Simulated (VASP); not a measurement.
# Ru (P6_3/mmc) in VASP: further runs

Runs on Ru. Level: r2SCAN. Tasks: single point.

Program: VASP 6.6.1. These are calculated values, not measurements. Logs are shortened: lines on timing, memory, paths and dates and some standing lists are left out, and cuts for length are marked.

## 1. The cell of the first run

The structure is hexagonal, space group P6_3/mmc (No. 194). The conventional cell has a = 2.757 Å, b = 2.757 Å, c = 4.353 Å, α = 90.00°, β = 90.00°, γ = 120.00°. Within 3.6 Å of Ru (site symmetry -6m2) lie 12 Ru at 2.70 to 2.76 Å.

## 2. Single point, r2SCAN

Contents of POSCAR:

```
Ru
1.0
    2.7566746932      0.0000000000      0.0000000000
   -1.3783373466      2.3873503143      0.0000000000
    0.0000000000      0.0000000000      4.3533241280
Ru
2
Direct
    0.3333333333      0.6666666667      0.2500000000
    0.6666666667      0.3333333333      0.7500000000
```

Contents of INCAR.step1:

```
SYSTEM = Ru
PREC = Accurate
ENCUT = 520
ISMEAR = 0
SIGMA = 0.1
LREAL = .FALSE.
LASPH = .TRUE.
NELM = 60
NBANDS = 21
GGA = PE
ALGO = Normal
EDIFF = 1E-4
LWAVE = .TRUE.
LCHARG = .FALSE.
```

Contents of INCAR.step2:

```
SYSTEM = Ru
PREC = Accurate
ENCUT = 520
EDIFF = 1E-6
ISMEAR = 0
SIGMA = 0.1
LREAL = .FALSE.
LASPH = .TRUE.
NELM = 60
ALGO = Normal
ISIF = 2
LWAVE = .FALSE.
LCHARG = .FALSE.
METAGGA = R2SCAN
LMIXTAU = .TRUE.
NBANDS = 21
ISTART = 1
```

Contents of KPOINTS:

```
Automatic mesh
0
G
  6 6 4
  0 0 0
```

Potentials or basis: VASP PAW PBE potentials, release 64 (Ru_pv).

Run with:

```sh
cat potpaw_PBE.64/Ru_pv/POTCAR > POTCAR
cp INCAR.step1 INCAR
mpirun -np 1 vasp_std > vasp.out
cp INCAR.step2 INCAR
mpirun -np 1 vasp_std > vasp.out
```

OUTCAR:

```text
SYSTEM = Ru
   PREC = Accurate
   ENCUT = 520
   EDIFF = 1E-6
   ISMEAR = 0
   LREAL = .FALSE.
   LASPH = .TRUE.
   NELM = 60
   ISIF = 2
   METAGGA = R2SCAN
   ISTART = 1

 ion  position               nearest neighbor table
   1  0.333  0.667  0.250-   2 2.70   2 2.70   2 2.70   2 2.70   2 2.70   2 2.70
   2  0.667  0.333  0.750-   1 2.70   1 2.70   1 2.70   1 2.70   1 2.70   1 2.70

  LATTYP: Found a hexagonal cell.
 ALAT       =     2.7566746932
 C/A-ratio  =     1.5791939973

  Lattice vectors:

 A1 = (   2.7566746932,   0.0000000000,   0.0000000000)
 A2 = (  -1.3783373466,   2.3873503143,   0.0000000000)
 A3 = (   0.0000000000,   0.0000000000,   4.3533241280)

Analysis of symmetry for initial positions (statically):
=====================================================================
 Subroutine PRICEL returns:
 Original cell was already a primitive cell.

 Routine SETGRP: Setting up the symmetry group for a
 hexagonal supercell.

 Subroutine GETGRP returns: Found 24 space group operations
 (whereof 12 operations were pure point group operations)
 out of a pool of 24 trial point group operations.

The static configuration has the point symmetry D_3d.
 The point group associated with its full space group is D_6h.

Analysis of symmetry for dynamics (positions and initial velocities):
=====================================================================
 Subroutine PRICEL returns:
 Original cell was already a primitive cell.

 Routine SETGRP: Setting up the symmetry group for a
 hexagonal supercell.

 Subroutine GETGRP returns: Found 24 space group operations
 (whereof 12 operations were pure point group operations)
 out of a pool of 24 trial point group operations.

The dynamic configuration has the point symmetry D_3d.
 The point group associated with its full space group is D_6h.

 Subroutine INISYM returns: Found 24 space group operations
 (whereof 12 operations are pure point group operations),
 and found     1 'primitive' translations

----------------------------------------------------------------------------------------

                                     Primitive cell

  volume of cell :      28.6499

  direct lattice vectors                    reciprocal lattice vectors
     2.756674693  0.000000000  0.000000000     0.362755897  0.209437215  0.000000000
    -1.378337347  2.387350314  0.000000000     0.000000000  0.418874429  0.000000000
     0.000000000  0.000000000  4.353324128     0.000000000  0.000000000  0.229709521

  length of vectors
     2.756674693  2.756674693  4.353324128     0.418874429  0.418874429  0.229709521

  position of ions in fractional coordinates (direct lattice)
     0.333333333  0.666666667  0.250000000
     0.666666667  0.333333333  0.750000000

  ion indices of the primitive-cell ions
   primitive index   ion index
                 1           1
                 2           2

----------------------------------------------------------------------------------------

 KPOINTS: Automatic mesh

Automatic generation of k-mesh.
 Grid dimensions read from file:
 generate k-points for:    6    6    4

 Generating k-lattice:

  Cartesian coordinates                     Fractional coordinates (reciprocal lattice)
     0.060459316  0.034906202  0.000000000     0.166666667 -0.000000000  0.000000000
     0.000000000  0.069812405  0.000000000     0.000000000  0.166666667  0.000000000
     0.000000000  0.000000000  0.057427380     0.000000000  0.000000000  0.250000000

  Length of vectors
     0.069812405  0.069812405  0.057427380

  Shift w.r.t. Gamma in fractional coordinates (k-lattice)
     0.000000000  0.000000000  0.000000000

 Subroutine IBZKPT returns following result:
 ===========================================

 Found     21 irreducible k-points:

 Following reciprocal coordinates:
            Coordinates               Weight
  0.000000  0.000000  0.000000      1.000000
  0.166667  0.000000  0.000000      6.000000
  0.333333  0.000000  0.000000      6.000000
  0.500000  0.000000  0.000000      3.000000
  0.166667  0.166667  0.000000      6.000000
  0.333333  0.166667  0.000000     12.000000
[... 13 lines left out ...]
  0.333333  0.166667  0.500000     12.000000
  0.333333  0.333333  0.500000      2.000000
   k-points           NKPTS =     21   k-points in BZ     NKDIM =     21   number of bands    NBANDS=     21
   number of dos      NEDOS =    301   number of ions     NIONS =      2
   total plane-waves  NPLWV =  18432
   dimension x,y,z NGX =    24 NGY =   24 NGZ =   32
   dimension x,y,z NGXF=    48 NGYF=   48 NGZF=   64
   ions per type =               2
   NGX,Y,Z   is equivalent  to a cutoff of  14.47, 14.47, 12.22 a.u.
   NGXF,Y,Z  is equivalent  to a cutoff of  28.95, 28.95, 24.44 a.u.
 SYSTEM =  Ru
   PREC   = accura    normal or accurate (medium, high low for compatibility)
   ISTART =      1    job   : 0-new  1-cont  2-samecut
   ICHARG =      0    charge: 1-file 2-atom 10-const
   ISPIN  =      1    spin polarized calculation?
   LNONCOLLINEAR =      F non collinear calculations
   LSORBIT =      F    spin-orbit coupling
   LASPH  =      T    aspherical Exc in radial PAW
   ENCUT  =  520.0 eV  38.22 Ry    6.18 a.u.   5.13  5.13  8.09*2*pi/ulx,y,z
   NELM   =     60;   NELMIN=  2; NELMDL=  0     # of ELM steps
   EDIFF  = 0.1E-05   stopping-criterion for ELM
   LREAL  =      F    real-space projection
   EDIFFG = 0.1E-04   stopping-criterion for IOM
   NSW    =      0    number of steps for IOM
   IBRION =     -1    ionic relax: 0-MD 1-quasi-New 2-CG
   NFREE  =      0    steps in history (QN), initial steepest desc. (CG)
   ISIF   =      2    stress and relaxation
   ISYM   =      2    0-nonsym 1-usesym 2-fastsym
   POTIM  = 0.5000    time-step for ionic-motion
   TEBEG  =    0.0;   TEEND  =   0.0 temperature during run
   PSTRESS=    0.0 pullay stress
   NELECT =      28.0000    total number of electrons
   NUPDOWN=      -1.0000    fix difference up-down
   EMIN   =  10.00;   EMAX   =-10.00  energy-range for DOS
   EFERMI =   0.00;   METHOD = LEGACY
   ISMEAR =     0;   SIGMA  =   0.10  broadening in eV -4-tet -1-fermi 0-gaus
   EFERMI_NEDOS =   21; number of points for ismear=-14 and -15
   IALGO  =     38    algorithm
   IMIX   =      4    mixing-type and parameters
     AMIX     =   0.40;   BMIX     =  1.00
     AMIX_MAG =   1.60;   BMIX_MAG =  1.00
  volume/ion in A,a.u.               =      14.32        96.67
  Fermi-wavevector in a.u.,A,eV,Ry     =   1.624626  3.070097 35.911329  2.639408
  Thomas-Fermi vector in A             =   2.717882
   LORBIT       =      0    0 simple, 1 ext, 2 COOP (PROOUT), +10 PAW based schemes
   METAGGA = R2SCAN    functional components
   LHFCALC =     F    Hartree Fock is set to
   AEXX    =    0.0000 exact exchange contribution
   IVDW    =     0    specifies the selected vdW correction
   LEPSILON=     F    determine dielectric tensor
   LRPA    =     F    only Hartree local field effects (RPA)
 non-spin polarized calculation
 Gauss-broadening in eV      SIGMA  =   0.10
  energy-cutoff  :      520.00
  volume of cell :       28.65
 maximum number of plane-waves:       786
 NGX is ok and might be reduce to    24
   NGX = 11   NGY = 11   NGZ = 17

 number of electron      28.0000013 magnetization

 Free energy of the ion-electron system (eV)
  ---------------------------------------------------
  ext. energy  EPLUGINS =         0.00000000
  ---------------------------------------------------
  free energy    TOTEN  =       -50.71337448 eV

  energy without entropy =      -50.69690916  energy(sigma->0) =      -50.70514182

 E-fermi :  11.9986     XC(G=0): -15.0286

 val. band max:       11.9983349048   @ k =   0.3333   0.1667   0.2500
 cond. band min:      12.0620925076   @ k =   0.1667   0.1667   0.2500
 fundamental gap:      0.0637576028
 Fermi energy:        11.9985909185

 k-point     1 :       0.0000    0.0000    0.0000
  band No.  band energies     occupation
      1     -33.1181      2.00000
      2     -32.2666      2.00000
      3     -32.2666      2.00000
      4     -32.1098      2.00000
      5     -32.1098      2.00000
      6     -32.0795      2.00000
[... 13 lines left out ...]
     20      20.1538      0.00000
     21      21.9609      0.00000

 k-point     2 :       0.1667    0.0000    0.0000
  band No.  band energies     occupation
      1     -33.0354      2.00000
      2     -32.4329      2.00000
      3     -32.3217      2.00000
      4     -32.2814      2.00000
      5     -32.1339      2.00000
      6     -32.1198      2.00000
[... 13 lines left out ...]
     20      20.1538      0.00000
     21      21.8142      0.00000

 k-point     3 :       0.3333    0.0000    0.0000
  band No.  band energies     occupation
      1     -32.8333      2.00000
      2     -32.7664      2.00000
      3     -32.6059      2.00000
      4     -32.4247      2.00000
      5     -32.2369      2.00000
      6     -32.1878      2.00000
[... 13 lines left out ...]
     20      21.1358      0.00000
     21      21.4651      0.00000

 k-point     4 :       0.5000    0.0000    0.0000
  band No.  band energies     occupation
      1     -32.9328      2.00000
      2     -32.7601      2.00000
      3     -32.6822      2.00000
      4     -32.4738      2.00000
      5     -32.3452      2.00000
      6     -32.2163      2.00000
[... 13 lines left out ...]
     20      20.1538      0.00000
     21      22.9211      0.00000

 k-point     5 :       0.1667    0.1667    0.0000
  band No.  band energies     occupation
      1     -32.8912      2.00000
      2     -32.6093      2.00000
      3     -32.5870      2.00000
      4     -32.3660      2.00000
      5     -32.2232      2.00000
      6     -32.2003      2.00000
[... 13 lines left out ...]
     20      20.1750      0.00000
     21      21.7521      0.00000
[... 310 lines left out ...]
     20      20.1538      0.00000
     21      22.1975      0.00000

 k-point    19 :       0.1667    0.1667    0.5000
  band No.  band energies     occupation
      1     -32.7919      2.00000
      2     -32.7919      2.00000
      3     -32.3764      2.00000
      4     -32.3764      2.00000
      5     -32.2717      2.00000
      6     -32.2717      2.00000
[... 13 lines left out ...]
     20      20.1538      0.00000
     21      27.5535      0.00000

 k-point    20 :       0.3333    0.1667    0.5000
  band No.  band energies     occupation
      1     -32.9408      2.00000
      2     -32.9408      2.00000
      3     -32.4904      2.00000
      4     -32.4904      2.00000
      5     -32.2730      2.00000
      6     -32.2730      2.00000
[... 13 lines left out ...]
     20      20.1537      0.00000
     21      23.4780      0.00000

 k-point    21 :       0.3333    0.3333    0.5000
  band No.  band energies     occupation
      1     -32.8928      2.00000
      2     -32.8928      2.00000
      3     -32.6481      2.00000
      4     -32.6481      2.00000
      5     -32.2541      2.00000
      6     -32.2541      2.00000
[... 13 lines left out ...]
     20      20.1537      0.00000
     21      22.3497      0.00000

------------------------ aborting loop because EDIFF is reached ----------------------------------------

  FORCE on cell =-STRESS in cart. coord.  units (eV):
  Direction    XX          YY          ZZ          XY          YZ          ZX
  --------------------------------------------------------------------------------------
  -------------------------------------------------------------------------------------
  Total       -2.4469898     -2.4469898     -3.5236355      0.0000000      0.0000000     -0.0000000
  in kB     -136.8422083   -136.8422083   -197.0511108      0.0000000      0.0000000     -0.0000000
  external PRESSURE =    -156.9118424 kB  Pullay stress =       0.0000000 kB

 VOLUME and BASIS-vectors are now :
 -----------------------------------------------------------------------------
  energy-cutoff  :      520.00
  volume of cell :       28.65
      direct lattice vectors                 reciprocal lattice vectors
     2.756674693  0.000000000  0.000000000     0.362755897  0.209437215  0.000000000
    -1.378337347  2.387350314  0.000000000     0.000000000  0.418874429  0.000000000
     0.000000000  0.000000000  4.353324128     0.000000000  0.000000000  0.229709521

 POSITION                                       TOTAL-FORCE (eV/Angst)
 -----------------------------------------------------------------------------------
     -0.00000      1.59157      1.08833        -0.000000      0.000000      0.000000
      1.37834      0.79578      3.26499         0.000000     -0.000000      0.000000
 -----------------------------------------------------------------------------------
    total drift:                               -0.000000      0.000000     -0.000000

  FREE ENERGIE OF THE ION-ELECTRON SYSTEM (eV)
  ---------------------------------------------------
  free  energy   TOTEN  =       -50.7133744809 eV

  energy  without entropy=      -50.6969091610  energy(sigma->0) =      -50.70514182
```

Wall time 21 s (1 thread of Intel Xeon 6975P-C (Granite Rapids), shared host); peak memory 0.15 GiB.

What came out:

```yaml
Free_energy: -50.7134 eV
Pressure: -15.7 GPa
Band_gap_on_the_k_mesh: zero (bands 14 and 15 overlap by 2.71 eV)
```

Caveat: the k points lie up to 0.44 Å⁻¹ apart, too coarse for converged energies and pressures of a metal; the PAW data sets were made with another functional, which shifts forces and pressure a little.

[end of part 1 of 2]

The gap in the log of VASP goes by the Fermi energy; the results here count the filled bands.